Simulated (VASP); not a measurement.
# ZrC (P6_3/mmc) in VASP: a series of runs

Runs on ZrC. Level: PBE. Tasks: single point, relaxation of cell and atoms.

All numbers are computed with VASP 6.6.1; they aren't measurements. Logs are shortened: lines on timing, memory, paths and dates and some standing lists are left out, and cuts for length are marked.

### Step 1. The cell of the first run

The structure is hexagonal, space group P6_3/mmc (No. 194). Conventional cell: a = 3.362 Å, b = 3.362 Å, c = 5.329 Å, α = 90.00°, β = 90.00°, γ = 120.00°. Zr (site symmetry -6m2) has 6 C at 2.35 Å within 3.1 Å. Within 3.1 Å of C (site symmetry -3m) lie 6 Zr at 2.35 Å and 2 C at 2.66 Å.

The cell was generated, and may not be a known phase.

### Step 2. Single point, PBE

File INCAR:

```
SYSTEM = ZrC
PREC = Accurate
ENCUT = 600
EDIFF = 1E-6
ISMEAR = 0
SIGMA = 0.2
LREAL = .False.
LASPH = .True.
NELM = 120
ALGO = Normal
ISIF = 2
LWAVE = .False.
LCHARG = .False.
GGA = PE
NBANDS = 24
GGA_COMPAT = .False.
```

File KPOINTS:

```
regular mesh
0
Gamma
  6 6 4
  0 0 0
```

File POSCAR:

```
ZrC
1.0
    3.3616351433      0.0000000000      0.0000000000
   -1.6808175717      2.9112614324      0.0000000000
    0.0000000000      0.0000000000      5.3294896503
Zr C
2 2
Direct
    0.3333333333      0.6666666667      0.2500000000
    0.6666666667      0.3333333333      0.7500000000
    0.0000000000      0.0000000000      0.0000000000
    0.0000000000      0.0000000000      0.5000000000
```

Potentials or basis: VASP PAW PBE potentials, release 64 (Zr_sv, C).

Run with:

```
> cat potpaw_PBE.64/Zr_sv/POTCAR potpaw_PBE.64/C/POTCAR > POTCAR
> mpirun -np 1 vasp_std > vasp.out
```

OUTCAR:

```text
SYSTEM = ZrC
   PREC = Accurate
   ENCUT = 600
   EDIFF = 1E-6
   ISMEAR = 0
   LREAL = .False.
   LASPH = .True.
   NELM = 120
   ISIF = 2
   GGA = PE

 ion  position               nearest neighbor table
   1  0.333  0.667  0.250-   3 2.35   4 2.35   3 2.35   4 2.35   3 2.35   4 2.35   2 3.30   2 3.30
                             2 3.30   2 3.30   2 3.30   2 3.30
   2  0.667  0.333  0.750-   3 2.35   4 2.35   3 2.35   4 2.35   3 2.35   4 2.35   1 3.30   1 3.30
                             1 3.30   1 3.30   1 3.30   1 3.30
   3  0.000  0.000  0.000-   1 2.35   2 2.35   2 2.35   1 2.35   2 2.35   1 2.35
   4  0.000  0.000  0.500-   1 2.35   2 2.35   2 2.35   1 2.35   2 2.35   1 2.35

  LATTYP: Found a hexagonal cell.
 ALAT       =     3.3616351433
 C/A-ratio  =     1.5853861062

  Lattice vectors:

 A1 = (   3.3616351433,   0.0000000000,   0.0000000000)
 A2 = (  -1.6808175717,   2.9112614324,   0.0000000000)
 A3 = (   0.0000000000,   0.0000000000,   5.3294896503)

Analysis of symmetry for initial positions (statically):
=====================================================================
 Subroutine PRICEL returns:
 Original cell was already a primitive cell.

 Routine SETGRP: Setting up the symmetry group for a
 hexagonal supercell.

 Subroutine GETGRP returns: Found 24 space group operations
 (whereof 12 operations were pure point group operations)
 out of a pool of 24 trial point group operations.

The static configuration has the point symmetry D_3d.
 The point group associated with its full space group is D_6h.

Analysis of symmetry for dynamics (positions and initial velocities):
=====================================================================
 Subroutine PRICEL returns:
 Original cell was already a primitive cell.

 Routine SETGRP: Setting up the symmetry group for a
 hexagonal supercell.

 Subroutine GETGRP returns: Found 24 space group operations
 (whereof 12 operations were pure point group operations)
 out of a pool of 24 trial point group operations.

The dynamic configuration has the point symmetry D_3d.
 The point group associated with its full space group is D_6h.

 Subroutine INISYM returns: Found 24 space group operations
 (whereof 12 operations are pure point group operations),
 and found     1 'primitive' translations

----------------------------------------------------------------------------------------

                                     Primitive cell

  volume of cell :      52.1576

  direct lattice vectors                    reciprocal lattice vectors
     3.361635143  0.000000000  0.000000000     0.297474282  0.171746857  0.000000000
    -1.680817572  2.911261432  0.000000000     0.000000000  0.343493713  0.000000000
     0.000000000  0.000000000  5.329489650     0.000000000  0.000000000  0.187635227

  length of vectors
     3.361635143  3.361635143  5.329489650     0.343493713  0.343493713  0.187635227

  position of ions in fractional coordinates (direct lattice)
     0.333333333  0.666666667  0.250000000
     0.666666667  0.333333333  0.750000000
     0.000000000  0.000000000  0.000000000
     0.000000000  0.000000000  0.500000000

  ion indices of the primitive-cell ions
   primitive index   ion index
                 1           1
                 2           2
                 3           3
                 4           4

----------------------------------------------------------------------------------------

 KPOINTS: regular mesh

Automatic generation of k-mesh.
 Grid dimensions read from file:
 generate k-points for:    6    6    4

 Generating k-lattice:

  Cartesian coordinates                     Fractional coordinates (reciprocal lattice)
     0.049579047  0.028624476  0.000000000     0.166666667 -0.000000000  0.000000000
     0.000000000  0.057248952  0.000000000     0.000000000  0.166666667  0.000000000
     0.000000000  0.000000000  0.046908807     0.000000000  0.000000000  0.250000000

  Length of vectors
     0.057248952  0.057248952  0.046908807

  Shift w.r.t. Gamma in fractional coordinates (k-lattice)
     0.000000000  0.000000000  0.000000000

 Subroutine IBZKPT returns following result:
 ===========================================

 Found     21 irreducible k-points:

 Following reciprocal coordinates:
            Coordinates               Weight
  0.000000  0.000000  0.000000      1.000000
  0.166667  0.000000  0.000000      6.000000
  0.333333  0.000000  0.000000      6.000000
  0.500000  0.000000  0.000000      3.000000
  0.166667  0.166667  0.000000      6.000000
  0.333333  0.166667  0.000000     12.000000
[... 13 lines left out ...]
  0.333333  0.166667  0.500000     12.000000
  0.333333  0.333333  0.500000      2.000000
   k-points           NKPTS =     21   k-points in BZ     NKDIM =     21   number of bands    NBANDS=     24
   number of dos      NEDOS =    301   number of ions     NIONS =      4
   total plane-waves  NPLWV =  37632
   dimension x,y,z NGX =    28 NGY =   28 NGZ =   48
   dimension x,y,z NGXF=    56 NGYF=   56 NGZF=   96
   ions per type =               2   2
   NGX,Y,Z   is equivalent  to a cutoff of  13.85, 13.85, 14.97 a.u.
   NGXF,Y,Z  is equivalent  to a cutoff of  27.69, 27.69, 29.95 a.u.
 SYSTEM =  ZrC
   PREC   = accura    normal or accurate (medium, high low for compatibility)
   ISTART =      0    job   : 0-new  1-cont  2-samecut
   ICHARG =      2    charge: 1-file 2-atom 10-const
   ISPIN  =      1    spin polarized calculation?
   LNONCOLLINEAR =      F non collinear calculations
   LSORBIT =      F    spin-orbit coupling
   LASPH  =      T    aspherical Exc in radial PAW
   ENCUT  =  600.0 eV  44.10 Ry    6.64 a.u.   6.71  6.71 10.64*2*pi/ulx,y,z
   NELM   =    120;   NELMIN=  2; NELMDL= -5     # of ELM steps
   EDIFF  = 0.1E-05   stopping-criterion for ELM
   LREAL  =      F    real-space projection
   EDIFFG = 0.1E-04   stopping-criterion for IOM
   NSW    =      0    number of steps for IOM
   IBRION =     -1    ionic relax: 0-MD 1-quasi-New 2-CG
   NFREE  =      0    steps in history (QN), initial steepest desc. (CG)
   ISIF   =      2    stress and relaxation
   ISYM   =      2    0-nonsym 1-usesym 2-fastsym
   POTIM  = 0.5000    time-step for ionic-motion
   TEBEG  =    0.0;   TEEND  =   0.0 temperature during run
   PSTRESS=    0.0 pullay stress
   NELECT =      32.0000    total number of electrons
   NUPDOWN=      -1.0000    fix difference up-down
   EMIN   =  10.00;   EMAX   =-10.00  energy-range for DOS
   EFERMI =   0.00;   METHOD = LEGACY
   ISMEAR =     0;   SIGMA  =   0.20  broadening in eV -4-tet -1-fermi 0-gaus
   EFERMI_NEDOS =   21; number of points for ismear=-14 and -15
   IALGO  =     38    algorithm
   IMIX   =      4    mixing-type and parameters
     AMIX     =   0.40;   BMIX     =  1.00
     AMIX_MAG =   1.60;   BMIX_MAG =  1.00
  volume/ion in A,a.u.               =      13.04        87.99
  Fermi-wavevector in a.u.,A,eV,Ry     =   1.391081  2.628762 26.328713  1.935106
  Thomas-Fermi vector in A             =   2.514954
   LORBIT       =      0    0 simple, 1 ext, 2 COOP (PROOUT), +10 PAW based schemes
   GGA     = PE    functional components
   LHFCALC =     F    Hartree Fock is set to
   AEXX    =    0.0000 exact exchange contribution
   IVDW    =     0    specifies the selected vdW correction
   LEPSILON=     F    determine dielectric tensor
   LRPA    =     F    only Hartree local field effects (RPA)
 non-spin polarized calculation
 Gauss-broadening in eV      SIGMA  =   0.20
  energy-cutoff  :      600.00
  volume of cell :       52.16
 maximum number of plane-waves:      1773
 NGX is ok and might be reduce to    28

 number of electron      32.0000000 magnetization

 Free energy of the ion-electron system (eV)
  ---------------------------------------------------
  ext. energy  EPLUGINS =         0.00000000
  ---------------------------------------------------
  free energy    TOTEN  =       -38.26764500 eV

  energy without entropy =      -38.25041677  energy(sigma->0) =      -38.25903089

 E-fermi :   9.6248     XC(G=0): -12.1117

 val. band max:        9.5464387197   @ k =   0.1667   0.1667   0.2500
 cond. band min:       9.7004084551   @ k =   0.1667   0.0000   0.0000
 fundamental gap:      0.1539697354
 Fermi energy:         9.6247568239

 k-point     1 :       0.0000    0.0000    0.0000
  band No.  band energies     occupation
      1     -38.4727      2.00000
      2     -38.3614      2.00000
      3     -17.0278      2.00000
      4     -16.3096      2.00000
      5     -16.3096      2.00000
      6     -16.2178      2.00000
[... 16 lines left out ...]
     23      14.2944      0.00000
     24      17.2312      0.00000

 k-point     2 :       0.1667    0.0000    0.0000
  band No.  band energies     occupation
      1     -38.4513      2.00000
      2     -38.3531      2.00000
      3     -16.9485      2.00000
      4     -16.4734      2.00000
      5     -16.3664      2.00000
      6     -16.3632      2.00000
[... 16 lines left out ...]
     23      15.4722      0.00000
     24      16.1640      0.00000

 k-point     3 :       0.3333    0.0000    0.0000
  band No.  band energies     occupation
      1     -38.4045      2.00000
      2     -38.3403      2.00000
      3     -16.7997      2.00000
      4     -16.7567      2.00000
      5     -16.6283      2.00000
      6     -16.4632      2.00000
[... 16 lines left out ...]
     23      15.4855      0.00000
     24      15.9933      0.00000
[... 433 lines left out ...]
 k-point    20 :       0.3333    0.1667    0.5000
  band No.  band energies     occupation
      1     -38.3574      2.00000
      2     -38.3574      2.00000
      3     -16.8964      2.00000
      4     -16.8964      2.00000
      5     -16.5310      2.00000
      6     -16.5310      2.00000
[... 16 lines left out ...]
     23      16.5091      0.00000
     24      16.5091      0.00000

 k-point    21 :       0.3333    0.3333    0.5000
  band No.  band energies     occupation
      1     -38.3499      2.00000
      2     -38.3499      2.00000
      3     -16.8100      2.00000
      4     -16.8100      2.00000
      5     -16.7185      2.00000
      6     -16.7185      2.00000
[... 16 lines left out ...]
     23      16.4766      0.00000
     24      16.4767      0.00000

------------------------ aborting loop because EDIFF is reached ----------------------------------------

  FORCE on cell =-STRESS in cart. coord.  units (eV):
  Direction    XX          YY          ZZ          XY          YZ          ZX
  --------------------------------------------------------------------------------------
  -------------------------------------------------------------------------------------
  Total        0.0526304      0.0526304      0.0783128     -0.0000000      0.0000000     -0.0000000
  in kB        1.6167027      1.6167027      2.4056130     -0.0000000      0.0000000     -0.0000000
  external PRESSURE =       1.8796728 kB  Pullay stress =       0.0000000 kB

 VOLUME and BASIS-vectors are now :
 -----------------------------------------------------------------------------
  energy-cutoff  :      600.00
  volume of cell :       52.16
      direct lattice vectors                 reciprocal lattice vectors
     3.361635143  0.000000000  0.000000000     0.297474282  0.171746857  0.000000000
    -1.680817572  2.911261432  0.000000000     0.000000000  0.343493713  0.000000000
     0.000000000  0.000000000  5.329489650     0.000000000  0.000000000  0.187635227

 POSITION                                       TOTAL-FORCE (eV/Angst)
 -----------------------------------------------------------------------------------
     -0.00000      1.94084      1.33237         0.000000     -0.000000      0.000000
      1.68082      0.97042      3.99712        -0.000000      0.000000      0.000000
      0.00000      0.00000      0.00000         0.000000      0.000000      0.000000
      0.00000      0.00000      2.66474         0.000000      0.000000      0.000000
 -----------------------------------------------------------------------------------
    total drift:                                0.000000     -0.000000      0.000000

  FREE ENERGIE OF THE ION-ELECTRON SYSTEM (eV)
  ---------------------------------------------------
  free  energy   TOTEN  =       -38.2676449994 eV

  energy  without entropy=      -38.2504167737  energy(sigma->0) =      -38.25903089
```

It took 35 s on 1 thread of Intel Xeon (Emerald Rapids), shared host; peak memory 0.19 GiB.

What came out:

- Free energy: -38.2676 eV
- Pressure: 0.2 GPa
- Band gap on the k mesh: zero (bands 16 and 17 overlap by 1.20 eV)

Stress tensor (GPa, compression positive):
```
0.16 0.00 0.00
0.00 0.16 0.00
0.00 0.00 0.24
```

(Part 1 of 2 ends here.)

The gap in the log of VASP goes by the Fermi energy; the results here count the filled bands.